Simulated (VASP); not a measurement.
# C (P2_1/m) in VASP: notebook, part 2 of 2

VASP 6.6.1. Earlier steps stand in the parts before.

## Step 4: Single point, PBEsol+D3(BJ) (engineering shear strain xy -0.2250, normal strain along z +0.0175)

Input file INCAR:

```
PREC = Accurate ; ENCUT = 520
EDIFF = 1E-6 ; ISMEAR = 0
SIGMA = 0.15 ; LREAL = False
LASPH = True ; NELM = 80
ALGO = Normal ; ISIF = 2
LWAVE = False ; LCHARG = False
GGA = PS ; IVDW = 12
NBANDS = 16
```

Input file KPOINTS:

```
Automatic mesh
0
Gamma
  18 18 6
```

Input file POSCAR:

```
C
1.0
    2.4580081303     -0.2765259146      0.0000000000
   -1.4684825321      2.2669604409      0.0000000000
    0.0000000000      0.0000000000      6.6952077322
C
4
Direct
    0.0000000000      0.0000000000      0.0025000000
    0.0000000000      0.0000000000      0.5025000000
    0.3333333333      0.6666666667      0.0025000000
    0.6666666667      0.3333333333      0.5025000000
```

Potentials or basis: VASP PAW PBE potentials, release 64 (C).

On the command line:

```bash
$ cat potpaw_PBE.64/C/POTCAR > POTCAR
$ mpirun -np 1 vasp_std > vasp.out
```

OUTCAR:

```text
PREC = Accurate
   ENCUT = 520
   EDIFF = 1E-6
   ISMEAR = 0
   LREAL = False
   LASPH = True
   NELM = 80
   ISIF = 2
   GGA = PS
   IVDW = 12
 IVDW          = 12

 ion  position               nearest neighbor table
   1  0.000  0.000  0.002-   3 1.28   3 1.43   3 1.56
   2  0.000  0.000  0.502-   4 1.28   4 1.43   4 1.56
   3  0.333  0.667  0.002-   1 1.28   1 1.43   1 1.56
   4  0.667  0.333  0.502-   2 1.28   2 1.43   2 1.56

  LATTYP: Found a simple monoclinic cell.
 ALAT       =     2.2228338924
 B/A-ratio  =     3.0120144178
 C/A-ratio  =     1.1127749198
 COS(beta)  =    -0.3422668700

  Lattice vectors:

 A1 = (   0.9895255982,   1.9904345263,   0.0000000000)
 A2 = (   0.0000000000,   0.0000000000,  -6.6952077322)
 A3 = (  -2.4580081303,   0.2765259146,   0.0000000000)

Analysis of symmetry for initial positions (statically):
=====================================================================
 Subroutine PRICEL returns:
 Original cell was already a primitive cell.

 Routine SETGRP: Setting up the symmetry group for a
 simple monoclinic supercell.

 Subroutine GETGRP returns: Found  4 space group operations
 (whereof  1 operations were pure point group operations)
 out of a pool of  4 trial point group operations.

The static configuration has the point symmetry C_1 .
 The point group associated with its full space group is C_2h.

Analysis of symmetry for dynamics (positions and initial velocities):
=====================================================================
 Subroutine PRICEL returns:
 Original cell was already a primitive cell.

 Routine SETGRP: Setting up the symmetry group for a
 simple monoclinic supercell.

 Subroutine GETGRP returns: Found  4 space group operations
 (whereof  1 operations were pure point group operations)
 out of a pool of  4 trial point group operations.

The dynamic configuration has the point symmetry C_1 .
 The point group associated with its full space group is C_2h.

 Subroutine INISYM returns: Found  4 space group operations
 (whereof  1 operations are pure point group operations),
 and found     1 'primitive' translations

----------------------------------------------------------------------------------------

                                     Primitive cell

  volume of cell :      34.5883

  direct lattice vectors                    reciprocal lattice vectors
     2.458008130 -0.276525915  0.000000000     0.438811801  0.284251746  0.000000000
    -1.468482532  2.266960441  0.000000000     0.053526666  0.475792588  0.000000000
     0.000000000  0.000000000  6.695207732     0.000000000  0.000000000  0.149360564

  length of vectors
     2.473513806  2.701027691  6.695207732     0.522833484  0.478793996  0.149360564

  position of ions in fractional coordinates (direct lattice)
     0.000000000  0.000000000  0.002500000
     0.000000000  0.000000000  0.502500000
     0.333333333  0.666666667  0.002500000
     0.666666667  0.333333333  0.502500000

  ion indices of the primitive-cell ions
   primitive index   ion index
                 1           1
                 2           2
                 3           3
                 4           4

[... 29 lines left out ...]
  0.055556 -0.000000  0.000000      2.000000
  0.111111 -0.000000  0.000000      2.000000
  0.166667 -0.000000  0.000000      2.000000
  0.222222  0.000000  0.000000      2.000000
  0.277778 -0.000000  0.000000      2.000000
[... 16 lines left out ...]
 -0.333333  0.055556  0.000000      2.000000
 -0.277778  0.055556  0.000000      2.000000
 [... further k-points ...]
   k-points           NKPTS =    656   k-points in BZ     NKDIM =    656   number of bands    NBANDS=     16
   number of dos      NEDOS =    301   number of ions     NIONS =      4
   total plane-waves  NPLWV =  18000
   dimension x,y,z NGX =    18 NGY =   20 NGZ =   50
   dimension x,y,z NGXF=    36 NGYF=   40 NGZF=  100
   ions per type =               4
   NGX,Y,Z   is equivalent  to a cutoff of  12.10, 12.31, 12.42 a.u.
   NGXF,Y,Z  is equivalent  to a cutoff of  24.20, 24.62, 24.83 a.u.
 SYSTEM =  unknown system
   PREC   = accura    normal or accurate (medium, high low for compatibility)
   ISTART =      0    job   : 0-new  1-cont  2-samecut
   ICHARG =      2    charge: 1-file 2-atom 10-const
   ISPIN  =      1    spin polarized calculation?
   LNONCOLLINEAR =      F non collinear calculations
   LSORBIT =      F    spin-orbit coupling
   LASPH  =      T    aspherical Exc in radial PAW
   ENCUT  =  520.0 eV  38.22 Ry    6.18 a.u.   4.60  5.02 12.45*2*pi/ulx,y,z
   NELM   =     80;   NELMIN=  2; NELMDL= -5     # of ELM steps
   EDIFF  = 0.1E-05   stopping-criterion for ELM
   LREAL  =      F    real-space projection
   EDIFFG = 0.1E-04   stopping-criterion for IOM
   NSW    =      0    number of steps for IOM
   IBRION =     -1    ionic relax: 0-MD 1-quasi-New 2-CG
   NFREE  =      0    steps in history (QN), initial steepest desc. (CG)
   ISIF   =      2    stress and relaxation
   ISYM   =      2    0-nonsym 1-usesym 2-fastsym
   POTIM  = 0.5000    time-step for ionic-motion
   TEBEG  =    0.0;   TEEND  =   0.0 temperature during run
   PSTRESS=    0.0 pullay stress
   NELECT =      16.0000    total number of electrons
   NUPDOWN=      -1.0000    fix difference up-down
   EMIN   =  10.00;   EMAX   =-10.00  energy-range for DOS
   EFERMI =   0.00;   METHOD = LEGACY
   ISMEAR =     0;   SIGMA  =   0.15  broadening in eV -4-tet -1-fermi 0-gaus
   EFERMI_NEDOS =   21; number of points for ismear=-14 and -15
   IALGO  =     38    algorithm
   IMIX   =      4    mixing-type and parameters
     AMIX     =   0.40;   BMIX     =  1.00
     AMIX_MAG =   1.60;   BMIX_MAG =  1.00
  volume/ion in A,a.u.               =       8.65        58.35
  Fermi-wavevector in a.u.,A,eV,Ry     =   1.266110  2.392602 21.810624  1.603036
  Thomas-Fermi vector in A             =   2.399328
   LORBIT       =      0    0 simple, 1 ext, 2 COOP (PROOUT), +10 PAW based schemes
   GGA     = PS    functional components
   LHFCALC =     F    Hartree Fock is set to
   AEXX    =    0.0000 exact exchange contribution
   IVDW    =    12    specifies the selected vdW correction
   LEPSILON=     F    determine dielectric tensor
   LRPA    =     F    only Hartree local field effects (RPA)
 non-spin polarized calculation
 Gauss-broadening in eV      SIGMA  =   0.15
  energy-cutoff  :      520.00
  volume of cell :       34.59
 maximum number of plane-waves:       951
   NGX =  9   NGY = 11   NGZ = 25

 number of electron      16.0000002 magnetization

 Free energy of the ion-electron system (eV)
  ---------------------------------------------------
  ext. energy  EPLUGINS =         0.00000000
  ---------------------------------------------------
  free energy    TOTEN  =       -35.94747972 eV

  energy without entropy =      -35.94735708  energy(sigma->0) =      -35.94741840

 E-fermi :   5.1937     XC(G=0): -10.6133

 val. band max:        4.9986622203   @ k =   0.3889   0.1667   0.0000
 cond. band min:       5.3773101529   @ k =   0.3889   0.2222   0.0000
 fundamental gap:      0.3786479326
 Fermi energy:         5.1936773634

 k-point     1 :       0.0000    0.0000    0.0000
  band No.  band energies     occupation
      1     -15.1389      2.00000
      2     -14.8351      2.00000
      3      -4.0150      2.00000
      4      -2.0097      2.00000
      5       1.0104      2.00000
      6       1.0365      2.00000
[... 433 lines left out ...]
      3      -2.1469      2.00000
      4      -2.0750      2.00000
      5      -1.7961      2.00000
      6      -0.9481      2.00000
[... 8 lines left out ...]
     15      17.8778      0.00000
     16      18.0138      0.00000

 [... further k-points ...]

------------------------ aborting loop because EDIFF is reached ----------------------------------------

 Edisp (eV)   -0.40282

 E8    (eV) :    -0.1959

  FORCE on cell =-STRESS in cart. coord.  units (eV):
  Direction    XX          YY          ZZ          XY          YZ          ZX
  --------------------------------------------------------------------------------------
  -------------------------------------------------------------------------------------
  Total       7.08233     6.57043    -0.12642    23.23934     0.00000     0.00000
  in kB     328.06267   304.35075    -5.85590  1076.47677     0.00000     0.00000
  external pressure =      208.85 kB  Pullay stress =        0.00 kB

 VOLUME and BASIS-vectors are now :
 -----------------------------------------------------------------------------
  energy-cutoff  :      520.00
  volume of cell :       34.59
      direct lattice vectors                 reciprocal lattice vectors
     2.458008130 -0.276525915  0.000000000     0.438811801  0.284251746  0.000000000
    -1.468482532  2.266960441  0.000000000     0.053526666  0.475792588  0.000000000
     0.000000000  0.000000000  6.695207732     0.000000000  0.000000000  0.149360564

 POSITION                                       TOTAL-FORCE (eV/Angst)
 -----------------------------------------------------------------------------------
      0.00000      0.00000      0.01674         3.383296      1.526389      0.000000
      0.00000      0.00000      3.36434        -3.383296     -1.526389      0.000000
     -0.15965      1.41913      0.01674        -3.407930     -1.532068      0.000000
      1.14918      0.57130      3.36434         3.407930      1.532068      0.000000
 -----------------------------------------------------------------------------------
    total drift:                               -0.000000     -0.000000     -0.000010

  FREE ENERGIE OF THE ION-ELECTRON SYSTEM (eV)
  ---------------------------------------------------
  free  energy   TOTEN  =       -36.3502948875 eV

  energy  without entropy=      -36.3501722566  energy(sigma->0) =      -36.35023357
```

OSZICAR:

```text
N       E                     dE             d eps       ncg     rms          rms(c)
DAV:   1     0.310341370936E+02    0.31034E+02   -0.80019E+03 21008   0.937E+02
DAV:   2    -0.364398783830E+02   -0.67474E+02   -0.61128E+02 29560   0.186E+02
DAV:   3    -0.390246130494E+02   -0.25847E+01   -0.25723E+01 26576   0.340E+01
DAV:   4    -0.390440731158E+02   -0.19460E-01   -0.19456E-01 26376   0.357E+00
DAV:   5    -0.390443460527E+02   -0.27294E-03   -0.27293E-03 26176   0.399E-01    0.101E+01
DAV:   6    -0.366390872366E+02    0.24053E+01   -0.16710E+00 24936   0.910E+00    0.566E+00
DAV:   7    -0.359407142912E+02    0.69837E+00   -0.18723E+00 25992   0.960E+00    0.159E+00
DAV:   8    -0.359501365912E+02   -0.94223E-02   -0.11832E-01 23472   0.228E+00    0.389E-01
DAV:   9    -0.359472791345E+02    0.28575E-02   -0.59645E-03 25272   0.605E-01    0.103E-01
DAV:  10    -0.359474829246E+02   -0.20379E-03   -0.48274E-04 25048   0.149E-01    0.585E-02
DAV:  11    -0.359474804172E+02    0.25073E-05   -0.32933E-05 25688   0.388E-02    0.101E-02
DAV:  12    -0.359474788514E+02    0.15658E-05   -0.26564E-06 26800   0.121E-02    0.351E-03
DAV:  13    -0.359474797152E+02   -0.86376E-06   -0.76208E-07 20112   0.593E-03
   1 F= -.36350295E+02 E0= -.36350234E+02  d E =-.122631E-03
```

stdout:

```text
POSCAR found type information on POSCAR C
 POSCAR found :  1 types and       4 ions
 scaLAPACK will be used
 -----------------------------------------------------------------------------
|                                                                             |
|                                                                             |
|     You enforced a specific xc type in the INCAR file but a different       |
|     I HOPE YOU KNOW WHAT YOU ARE DOING!                                     |
|                                                                             |
 -----------------------------------------------------------------------------

 LDA part: xc-table for (Slater+PW92), standard interpolation
 POSCAR, INCAR and KPOINTS ok, starting setup
 FFT: planning ... GRIDC
 FFT: planning ... GRID_SOFT
 FFT: planning ... GRID
 WAVECAR not read
 entering main loop
```

Wall time 2.1 min (1 thread of Intel Xeon 6975P-C (Granite Rapids), shared host); peak memory 0.36 GiB.

Results:

```
Free energy                : -36.3503 eV
Pressure                   : 20.9 GPa
Largest force              : 3.736 eV/Å
Dispersion energy per atom : -0.101 eV
```

Forces on the atoms (eV/Å):
```
C    3.383  1.526  0.000
C   -3.383 -1.526  0.000
C   -3.408 -1.532  0.000
C    3.408  1.532  0.000
```

Caveat: the cell differs from its parent crystal (engineering shear strain xy -0.2250, normal strain along z +0.0175); the stress differs along the axes, from -1 to 33 GPa; the PAW data sets were made with another functional, which shifts forces and pressure a little.

## Step 5: Summary

```tsv
cell	pressure (GPa)	largest force (eV/Å)
a = 2.486, b = 2.783, c = 7.041 Å, angles 90.0, 90.0, 132.3°, 4 atoms	33.9	5.71
a = 2.486, b = 2.783, c = 6.695 Å, angles 90.0, 90.0, 132.3°, 4 atoms	35.9	5.73
a = 2.474, b = 2.701, c = 6.695 Å, angles 90.0, 90.0, 129.4°, 4 atoms	20.9	3.74
```

Alike in all rows: task single point; level PBEsol+D3(BJ); potentials or basis VASP PAW PBE potentials, release 64 (C); no spin polarisation; k mesh 18 × 18 × 6; cutoff (eV) 520; smearing gaussian 0.15 eV.

Caveats: the PAW data sets were made with another functional, which shifts forces and pressure a little; the stress differs along the axes, from -2 to 54 GPa (at least some runs); the stress differs along the axes, from -1 to 57 GPa (at least some runs); the stress differs along the axes, from -1 to 33 GPa (at least some runs).

Total energies depend on the potentials used, so only differences within one code and one set of settings carry meaning.
